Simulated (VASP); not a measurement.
# Cu (Cmce) in VASP: single point with PBEsol

Aim: the single point of Cu with PBEsol.

Everything below comes from runs of VASP 6.6.1. Logs are shortened: lines on timing, memory, paths and dates and some standing lists are left out, and cuts for length are marked.

## (1) The cell of the first run

The structure is orthorhombic, space group Cmce (No. 64). The conventional cell has a = 4.760 Å, b = 3.146 Å, c = 6.416 Å, α = 90.00°, β = 90.00°, γ = 90.00°. Cu (site symmetry m) has 3 Cu at 1.77 to 2.32 Å within 2.4 Å.

## (2) Single point, PBEsol

Input file INCAR:

```
  ALGO = Normal
  EDIFF = 1E-6
  ENCUT = 600
  GGA = PS
  GGA_COMPAT = F
  ISIF = 2
  ISMEAR = 0
  LASPH = T
  LCHARG = F
  LREAL = F
  LWAVE = F
  NBANDS = 30
  NELM = 120
  PREC = Accurate
  SIGMA = 0.1
```

Input file KPOINTS:

```
k-points
0
Gamma
  6 6 4
```

Input file POSCAR:

```
Cu
1.0
    2.3798099036     -1.5728722933      0.0000000000
    2.3798099036      1.5728722933      0.0000000000
    0.0000000000      0.0000000000      6.4161380723
Cu
4
Direct
    0.8500000000      0.1500000000      0.1170000000
    0.6500000000      0.3500000000      0.6170000000
    0.1500000000      0.8500000000      0.8830000000
    0.3500000000      0.6500000000      0.3830000000
```

Potentials or basis: VASP PAW PBE potentials, release 64 (Cu).

Run with:

```console
$ cat potpaw_PBE.64/Cu/POTCAR > POTCAR
$ mpirun -np 1 vasp_std > vasp.out
```

OUTCAR:

```text
EDIFF = 1E-6
   ENCUT = 600
   GGA = PS
   ISIF = 2
   ISMEAR = 0
   LASPH = T
   LREAL = F
   NELM = 120
   PREC = Accurate

 ion  position               nearest neighbor table
   1  0.850  0.150  0.117-   3 1.77   4 2.32   4 2.32   3 2.67
   2  0.650  0.350  0.617-   4 1.77   3 2.32   3 2.32   4 2.67
   3  0.150  0.850  0.883-   1 1.77   2 2.32   2 2.32   1 2.67
   4  0.350  0.650  0.383-   2 1.77   1 2.32   1 2.32   2 2.67

  LATTYP: Found a base centered orthorhombic cell.
 ALAT       =     3.1457445866
 B/A-ratio  =     1.5130344108
 C/A-ratio  =     2.0396246089

  Lattice vectors:

 A1 = (  -2.3798099036,  -1.5728722933,   0.0000000000)
 A2 = (   2.3798099036,  -1.5728722933,   0.0000000000)
 A3 = (   0.0000000000,   0.0000000000,   6.4161380723)

Analysis of symmetry for initial positions (statically):
=====================================================================
 Subroutine PRICEL returns:
 Original cell was already a primitive cell.

 Routine SETGRP: Setting up the symmetry group for a
 base centered orthorhombic supercell.

 Subroutine GETGRP returns: Found  8 space group operations
 (whereof  4 operations were pure point group operations)
 out of a pool of  8 trial point group operations.

The static configuration has the point symmetry C_2h.
 The point group associated with its full space group is D_2h.

Analysis of symmetry for dynamics (positions and initial velocities):
=====================================================================
 Subroutine PRICEL returns:
 Original cell was already a primitive cell.

 Routine SETGRP: Setting up the symmetry group for a
 base centered orthorhombic supercell.

 Subroutine GETGRP returns: Found  8 space group operations
 (whereof  4 operations were pure point group operations)
 out of a pool of  8 trial point group operations.

The dynamic configuration has the point symmetry C_2h.
 The point group associated with its full space group is D_2h.

 Subroutine INISYM returns: Found  8 space group operations
 (whereof  4 operations are pure point group operations),
 and found     1 'primitive' translations

----------------------------------------------------------------------------------------

                                     Primitive cell

  volume of cell :      48.0330

  direct lattice vectors                    reciprocal lattice vectors
     2.379809904 -1.572872293  0.000000000     0.210100815 -0.317889763  0.000000000
     2.379809904  1.572872293  0.000000000     0.210100815  0.317889763  0.000000000
     0.000000000  0.000000000  6.416138072     0.000000000  0.000000000  0.155856995

  length of vectors
     2.852616769  2.852616769  6.416138072     0.381046262  0.381046262  0.155856995

  position of ions in fractional coordinates (direct lattice)
     0.850000000  0.150000000  0.117000000
     0.650000000  0.350000000  0.617000000
     0.150000000  0.850000000  0.883000000
     0.350000000  0.650000000  0.383000000

  ion indices of the primitive-cell ions
   primitive index   ion index
                 1           1
                 2           2
                 3           3
                 4           4

----------------------------------------------------------------------------------------

 KPOINTS: k-points

Automatic generation of k-mesh.
 Grid dimensions read from file:
 generate k-points for:    6    6    4

 Generating k-lattice:

  Cartesian coordinates                     Fractional coordinates (reciprocal lattice)
     0.035016802 -0.052981627  0.000000000     0.166666667  0.000000000  0.000000000
     0.035016802  0.052981627  0.000000000     0.000000000  0.166666667  0.000000000
     0.000000000  0.000000000  0.038964249     0.000000000  0.000000000  0.250000000

  Length of vectors
     0.063507710  0.063507710  0.038964249

  Shift w.r.t. Gamma in fractional coordinates (k-lattice)
     0.000000000  0.000000000  0.000000000

 Subroutine IBZKPT returns following result:
 ===========================================

 Found     39 irreducible k-points:

 Following reciprocal coordinates:
            Coordinates               Weight
  0.000000  0.000000  0.000000      1.000000
  0.166667  0.000000  0.000000      4.000000
  0.333333  0.000000  0.000000      4.000000
  0.500000  0.000000  0.000000      2.000000
  0.166667  0.166667  0.000000      2.000000
  0.333333  0.166667  0.000000      4.000000
[... 16 lines left out ...]
  0.333333  0.333333  0.250000      4.000000
  0.500000  0.333333  0.250000      8.000000
 [... further k-points ...]
   k-points           NKPTS =     39   k-points in BZ     NKDIM =     39   number of bands    NBANDS=     30
   number of dos      NEDOS =    301   number of ions     NIONS =      4
   total plane-waves  NPLWV =  31104
   dimension x,y,z NGX =    24 NGY =   24 NGZ =   54
   dimension x,y,z NGXF=    48 NGYF=   48 NGZF=  108
   ions per type =               4
   NGX,Y,Z   is equivalent  to a cutoff of  13.99, 13.99, 13.99 a.u.
   NGXF,Y,Z  is equivalent  to a cutoff of  27.97, 27.97, 27.98 a.u.
 SYSTEM =  unknown system
   PREC   = accura    normal or accurate (medium, high low for compatibility)
   ISTART =      0    job   : 0-new  1-cont  2-samecut
   ICHARG =      2    charge: 1-file 2-atom 10-const
   ISPIN  =      1    spin polarized calculation?
   LNONCOLLINEAR =      F non collinear calculations
   LSORBIT =      F    spin-orbit coupling
   LASPH  =      T    aspherical Exc in radial PAW
   ENCUT  =  600.0 eV  44.10 Ry    6.64 a.u.   5.70  5.70 12.81*2*pi/ulx,y,z
   NELM   =    120;   NELMIN=  2; NELMDL= -5     # of ELM steps
   EDIFF  = 0.1E-05   stopping-criterion for ELM
   LREAL  =      F    real-space projection
   EDIFFG = 0.1E-04   stopping-criterion for IOM
   NSW    =      0    number of steps for IOM
   IBRION =     -1    ionic relax: 0-MD 1-quasi-New 2-CG
   NFREE  =      0    steps in history (QN), initial steepest desc. (CG)
   ISIF   =      2    stress and relaxation
   ISYM   =      2    0-nonsym 1-usesym 2-fastsym
   POTIM  = 0.5000    time-step for ionic-motion
   TEBEG  =    0.0;   TEEND  =   0.0 temperature during run
   PSTRESS=    0.0 pullay stress
   NELECT =      44.0000    total number of electrons
   NUPDOWN=      -1.0000    fix difference up-down
   EMIN   =  10.00;   EMAX   =-10.00  energy-range for DOS
   EFERMI =   0.00;   METHOD = LEGACY
   ISMEAR =     0;   SIGMA  =   0.10  broadening in eV -4-tet -1-fermi 0-gaus
   EFERMI_NEDOS =   21; number of points for ismear=-14 and -15
   IALGO  =     38    algorithm
   IMIX   =      4    mixing-type and parameters
     AMIX     =   0.40;   BMIX     =  1.00
     AMIX_MAG =   1.60;   BMIX_MAG =  1.00
  volume/ion in A,a.u.               =      12.01        81.04
  Fermi-wavevector in a.u.,A,eV,Ry     =   1.589935  3.004541 34.394057  2.527892
  Thomas-Fermi vector in A             =   2.688707
   LORBIT       =      0    0 simple, 1 ext, 2 COOP (PROOUT), +10 PAW based schemes
   GGA     = PS    functional components
   LHFCALC =     F    Hartree Fock is set to
   AEXX    =    0.0000 exact exchange contribution
   IVDW    =     0    specifies the selected vdW correction
   LEPSILON=     F    determine dielectric tensor
   LRPA    =     F    only Hartree local field effects (RPA)
 non-spin polarized calculation
 Gauss-broadening in eV      SIGMA  =   0.10
  energy-cutoff  :      600.00
  volume of cell :       48.03
 maximum number of plane-waves:      1650
   NGX = 11   NGY = 11   NGZ = 25

 number of electron      44.0000025 magnetization

 Free energy of the ion-electron system (eV)
  ---------------------------------------------------
  ext. energy  EPLUGINS =         0.00000000
  ---------------------------------------------------
  free energy    TOTEN  =       -11.07183484 eV

  energy without entropy =      -11.06672151  energy(sigma->0) =      -11.06927817

 E-fermi :   7.3108     XC(G=0): -12.6970

 val. band max:        7.2984099743   @ k =   0.5000   0.0000   0.2500
 cond. band min:       7.4381709056   @ k =   0.5000   0.0000   0.0000
 fundamental gap:      0.1397609312
 Fermi energy:         7.3108190537

 k-point     1 :       0.0000    0.0000    0.0000
  band No.  band energies     occupation
      1      -1.9416      2.00000
      2       1.3618      2.00000
      3       1.4717      2.00000
      4       1.7184      2.00000
      5       2.0556      2.00000
      6       2.6427      2.00000
[... 22 lines left out ...]
     29      21.9501      0.00000
     30      23.9274      0.00000

 k-point     2 :       0.1667    0.0000    0.0000
  band No.  band energies     occupation
      1      -1.3176      2.00000
      2       1.6823      2.00000
      3       1.8232      2.00000
      4       1.9464      2.00000
      5       2.1321      2.00000
      6       2.6298      2.00000
[... 22 lines left out ...]
     29      19.4338      0.00000
     30      21.7786      0.00000

 k-point     3 :       0.3333    0.0000    0.0000
  band No.  band energies     occupation
      1       0.3843      2.00000
      2       1.9346      2.00000
      3       2.0420      2.00000
      4       2.1367      2.00000
      5       2.5463      2.00000
      6       2.6011      2.00000
[... 22 lines left out ...]
     29      19.0655      0.00000
     30      19.4442      0.00000

 k-point     4 :       0.5000    0.0000    0.0000
  band No.  band energies     occupation
      1       1.8115      2.00000
      2       1.8115      2.00000
      3       2.2206      2.00000
      4       2.2206      2.00000
      5       2.5379      2.00000
      6       2.5379      2.00000
[... 616 lines left out ...]
     29      19.2584      0.00000
     30      19.3003      0.00000

 k-point    23 :       0.3333    0.3333    0.2500
  band No.  band energies     occupation
      1       0.7097      2.00000
      2       1.8533      2.00000
      3       1.8726      2.00000
      4       2.1113      2.00000
      5       2.5171      2.00000
      6       2.5213      2.00000
[... 22 lines left out ...]
     29      17.6737      0.00000
     30      18.7363      0.00000

 k-point    24 :       0.5000    0.3333    0.2500
  band No.  band energies     occupation
      1       1.4683      2.00000
      2       1.8771      2.00000
      3       1.9778      2.00000
      4       2.3925      2.00000
      5       2.4404      2.00000
      6       2.7608      2.00000
[... 22 lines left out ...]
     29      15.6660      0.00000
     30      16.8802      0.00000

 [... further k-points ...]

------------------------ aborting loop because EDIFF is reached ----------------------------------------

  FORCE on cell =-STRESS in cart. coord.  units (eV):
  Direction    XX          YY          ZZ          XY          YZ          ZX
  --------------------------------------------------------------------------------------
  -------------------------------------------------------------------------------------
  Total       -7.6090700     11.2984350     33.0110098      0.0000000     -0.0000000      0.0000000
  in kB     -253.8064969    376.8681593   1101.1081214      0.0000000     -0.0000000      0.0000000
  external PRESSURE =     408.0565946 kB  Pullay stress =       0.0000000 kB

 VOLUME and BASIS-vectors are now :
 -----------------------------------------------------------------------------
  energy-cutoff  :      600.00
  volume of cell :       48.03
      direct lattice vectors                 reciprocal lattice vectors
     2.379809904 -1.572872293  0.000000000     0.210100815 -0.317889763  0.000000000
     2.379809904  1.572872293  0.000000000     0.210100815  0.317889763  0.000000000
     0.000000000  0.000000000  6.416138072     0.000000000  0.000000000  0.155856995

 POSITION                                       TOTAL-FORCE (eV/Angst)
 -----------------------------------------------------------------------------------
      2.37981     -1.10101      0.75069         0.000000      6.934577      9.444942
      2.37981     -0.47186      3.95876         0.000000     -6.934577      9.444942
      2.37981      1.10101      5.66545         0.000000     -6.934577     -9.444942
      2.37981      0.47186      2.45738         0.000000      6.934577     -9.444942
 -----------------------------------------------------------------------------------
    total drift:                               -0.000000      0.000000      0.000000

  FREE ENERGIE OF THE ION-ELECTRON SYSTEM (eV)
  ---------------------------------------------------
  free  energy   TOTEN  =       -11.0718348403 eV

  energy  without entropy=      -11.0667215059  energy(sigma->0) =      -11.06927817
```

Run time: 64 s. Hardware: 1 thread of Intel Xeon (Emerald Rapids), shared host; peak memory 0.2 GiB.

Results:

| Quantity | Value |
| --- | --- |
| Free energy | -11.0718 eV |
| Pressure | 40.8 GPa |
| Largest force | 11.717 eV/Å |
| Band gap on the k mesh | zero (bands 22 and 23 overlap by 2.43 eV) |

Forces in eV/Å, atoms in the order of the input:
```
Cu   0.000  6.935  9.445
Cu   0.000 -6.935  9.445
Cu   0.000 -6.935 -9.445
Cu   0.000  6.935 -9.445
```

Caveat: the k points lie up to 0.40 Å⁻¹ apart, too coarse for converged energies and pressures of a metal; atoms lie so close that the PAW spheres overlap strongly, which falsifies energies and pressures; the PAW data sets were made with another functional, which shifts forces and pressure a little.

The gap in the log of VASP goes by the Fermi energy; the results here count the filled bands.